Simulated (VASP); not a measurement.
# MgS3 in VASP: notebook, part 2 of 2

VASP 6.6.1. Earlier steps stand in the parts before.

## (3) Single point, PBEsol (strained)

INCAR reads:

```
SYSTEM = MgS3
PREC     = Accurate       ! precision mode
ENCUT    = 520            ! plane-wave cutoff, eV
EDIFF    = 1E-6           ! SCF threshold, eV
ISMEAR   = 0              ! smearing method
SIGMA    = 0.1            ! smearing width, eV
LREAL    = .FALSE.        ! projectors in reciprocal space
LASPH    = .TRUE.         ! aspherical terms in the spheres
NELM     = 100            ! most SCF steps
ALGO     = Normal         ! electronic algorithm
ISIF     = 2              ! what is computed and relaxed
LWAVE    = .FALSE.        ! write WAVECAR
LCHARG   = .FALSE.        ! write CHGCAR
GGA      = PS             ! functional
NBANDS   = 18             ! bands
```

KPOINTS reads:

```
Automatic mesh
0
G
  10 10 12
  0 0 0
```

POSCAR reads:

```
MgS3
1.0
    4.0335288191      0.0000000000      0.0000000000
    0.0000000000      4.8196254318      0.0000000000
    0.0000000000      0.0000000000      3.7709234399
Mg S
1 3
Direct
    0.0000000000      0.5000000000      0.0452369746
    0.5000000000      0.0000000000      0.5559113334
    0.0000000000      0.0000000000      0.2996198072
    0.5000000000      0.5000000000      0.7659028848
```

Potentials or basis: VASP PAW PBE potentials, release 64 (Mg, S).

Command:

```console
$ cat potpaw_PBE.64/Mg/POTCAR potpaw_PBE.64/S/POTCAR > POTCAR
$ mpirun -np 1 vasp_std > vasp.out
```

OUTCAR:

```text
SYSTEM = MgS3
   PREC = Accurate
   ENCUT = 520
   EDIFF = 1E-6
   ISMEAR = 0
   LREAL = .FALSE.
   LASPH = .TRUE.
   NELM = 100
   ISIF = 2
   GGA = PS

 ion  position               nearest neighbor table
   1  0.000  0.500  0.045-   4 2.28   4 2.28   3 2.59   3 2.59
   2  0.500  0.000  0.556-   3 2.24   3 2.24   4 2.54   4 2.54
   3  0.000  0.000  0.300-   2 2.24   2 2.24   1 2.59   1 2.59
   4  0.500  0.500  0.766-   1 2.28   1 2.28   2 2.54   2 2.54

  LATTYP: Found a simple orthorhombic cell.
 ALAT       =     3.7709234399
 B/A-ratio  =     1.0696395415
 C/A-ratio  =     1.2781021701

  Lattice vectors:

 A1 = (   0.0000000000,   0.0000000000,   3.7709234399)
 A2 = (   4.0335288191,   0.0000000000,   0.0000000000)
 A3 = (   0.0000000000,   4.8196254318,   0.0000000000)

Analysis of symmetry for initial positions (statically):
=====================================================================
 Subroutine PRICEL returns:
 Original cell was already a primitive cell.

 Routine SETGRP: Setting up the symmetry group for a
 simple orthorhombic supercell.

[... 166 lines left out ...]
  ---------------------------------------------------
  free energy    TOTEN  =       -16.05606854 eV

  energy without entropy =      -16.04814440  energy(sigma->0) =      -16.05210647

 E-fermi :   5.9783     XC(G=0):  -9.9360

 val. band max:        5.9759693910   @ k =   0.3000   0.4000   0.4167
 cond. band min:       5.9784189086   @ k =   0.4000   0.1000   0.4167
 fundamental gap:      0.0024495176
 Fermi energy:         5.9782889108

 k-point     1 :       0.0000    0.0000    0.0000
  band No.  band energies     occupation
      1     -10.9625      2.00000
      2      -7.3001      2.00000
      3      -4.4166      2.00000
      4      -1.7535      2.00000
      5      -1.4504      2.00000
      6       2.4877      2.00000
[... 481 lines left out ...]
      5       0.4853      2.00000
      6       1.5212      2.00000
[... 10 lines left out ...]
     17      11.8340      0.00000
     18      13.3796      0.00000

 [... further k-points ...]
[... 5 lines left out ...]
  --------------------------------------------------------------------------------------
  -------------------------------------------------------------------------------------
  Total        5.6512742      2.4377419      0.4448852      0.0000000      0.0000000      0.0000000
  in kB      123.5124668     53.2785189      9.7232708      0.0000000      0.0000000      0.0000000
  external PRESSURE =      62.1714188 kB  Pullay stress =       0.0000000 kB

 VOLUME and BASIS-vectors are now :
 -----------------------------------------------------------------------------
  energy-cutoff  :      520.00
  volume of cell :       73.31
      direct lattice vectors                 reciprocal lattice vectors
     4.033528819  0.000000000  0.000000000     0.247921868  0.000000000  0.000000000
     0.000000000  4.819625432  0.000000000     0.000000000  0.207485004  0.000000000
     0.000000000  0.000000000  3.770923440     0.000000000  0.000000000  0.265187033

 POSITION                                       TOTAL-FORCE (eV/Angst)
 -----------------------------------------------------------------------------------
      0.00000      2.40981      0.17059         0.000000      0.000000      1.403689
      2.01676      0.00000      2.09630         0.000000      0.000000      0.130566
      0.00000      0.00000      1.12984         0.000000      0.000000      0.713640
      2.01676      2.40981      2.88816         0.000000      0.000000     -2.247896
 -----------------------------------------------------------------------------------
    total drift:                                0.000000     -0.000000     -0.000102

  FREE ENERGIE OF THE ION-ELECTRON SYSTEM (eV)
  ---------------------------------------------------
  free  energy   TOTEN  =       -16.0560685423 eV

  energy  without entropy=      -16.0481443952  energy(sigma->0) =      -16.05210647
```

OSZICAR:

```text
N       E                     dE             d eps       ncg     rms          rms(c)
DAV:   1     0.813226886370E+02    0.81323E+02   -0.85037E+03  9072   0.950E+02
DAV:   2    -0.107707078921E+02   -0.92093E+02   -0.88552E+02 12014   0.162E+02
DAV:   3    -0.164394608259E+02   -0.56688E+01   -0.56168E+01 11318   0.435E+01
DAV:   4    -0.164998168275E+02   -0.60356E-01   -0.60265E-01 12144   0.528E+00
DAV:   5    -0.165007177005E+02   -0.90087E-03   -0.90081E-03 11698   0.632E-01    0.171E+01
DAV:   6    -0.161050981707E+02    0.39562E+00   -0.52260E-01 11018   0.435E+00    0.105E+01
DAV:   7    -0.160631605145E+02    0.41938E-01   -0.36143E-01 10652   0.294E+00    0.247E+00
DAV:   8    -0.160566867430E+02    0.64738E-02   -0.33404E-02 10698   0.111E+00    0.431E-01
DAV:   9    -0.160560567963E+02    0.62995E-03   -0.57003E-03 11116   0.498E-01    0.126E-01
DAV:  10    -0.160560638597E+02   -0.70634E-05   -0.62833E-04 11002   0.140E-01    0.637E-02
DAV:  11    -0.160560645359E+02   -0.67612E-06   -0.52493E-05 11328   0.440E-02    0.245E-02
DAV:  12    -0.160560678374E+02   -0.33015E-05   -0.17492E-05 10824   0.235E-02    0.116E-02
DAV:  13    -0.160560685423E+02   -0.70488E-06   -0.11577E-06  8476   0.735E-03
   1 F= -.16056069E+02 E0= -.16052106E+02  d E =-.792415E-02
```

stdout:

```text
POSCAR found type information on POSCAR MgS
 POSCAR found :  2 types and       4 ions
 scaLAPACK will be used
 -----------------------------------------------------------------------------
|                                                                             |
|                                                                             |
|     You enforced a specific xc type in the INCAR file but a different       |
|     I HOPE YOU KNOW WHAT YOU ARE DOING!                                     |
|                                                                             |
 -----------------------------------------------------------------------------

 LDA part: xc-table for (Slater+PW92), standard interpolation
 POSCAR, INCAR and KPOINTS ok, starting setup
 FFT: planning ... GRIDC
 FFT: planning ... GRID_SOFT
 FFT: planning ... GRID
 WAVECAR not read
 entering main loop
```

Wall time 2.1 min (1 thread of Intel Xeon 6975P-C (Granite Rapids), shared host); peak memory 0.39 GiB.

Results:

```yaml
Free_energy: -16.0561 eV
Pressure: 6.2 GPa
Largest_force: 2.248 eV/Å
Band_gap_on_the_k_mesh: zero (band 10 reaches 7.01 eV, above the bottom of band 11 at 5.06 eV)
```

Forces in eV/Å, atoms in the order of the input:
```
Mg   0.000  0.000  1.404
S    0.000  0.000  0.131
S    0.000  0.000  0.714
S    0.000  0.000 -2.248
```

Stress tensor (GPa, compression positive):
```
12.35  0.00  0.00
 0.00  5.33  0.00
 0.00  0.00  0.97
```

Levels at points of the mesh, in eV from the Fermi level:
| k point | band 7 | band 8 | band 9 | band 10 | band 11 | band 12 | band 13 | band 14 |
| --- | --- | --- | --- | --- | --- | --- | --- | --- |
| (0.00, 0.00, 0.00) | -3.45 | -2.94 | -2.72 | -2.05 | 0.97 | 1.40 | 2.49 | 4.04 |
| (0.50, 0.00, 0.00) | -4.49 | -4.33 | -2.45 | 0.93 | 1.31 | 1.47 | 4.05 | 4.20 |
| (0.00, 0.50, 0.00) | -3.94 | -3.39 | -2.59 | -0.88 | -0.59 | 2.51 | 3.73 | 3.86 |
| (0.50, 0.50, 0.00) | -3.81 | -2.80 | -1.68 | -1.02 | 0.56 | 1.08 | 3.57 | 3.58 |
| (0.00, 0.00, 0.50) | -4.18 | -3.82 | -3.64 | -2.43 | 1.04 | 1.49 | 3.63 | 4.63 |
| (0.50, 0.00, 0.50) | -4.09 | -3.94 | -3.87 | -0.29 | 1.02 | 2.06 | 2.17 | 2.43 |
| (0.00, 0.50, 0.50) | -3.58 | -3.09 | -2.54 | -1.14 | -0.61 | 0.35 | 2.27 | 3.91 |
| (0.50, 0.50, 0.50) | -5.28 | -4.84 | -0.92 | -0.90 | 2.08 | 2.08 | 4.01 | 5.46 |

Caveat: the cell differs from its parent crystal (strained); the PAW data sets were made with another functional, which shifts forces and pressure a little.
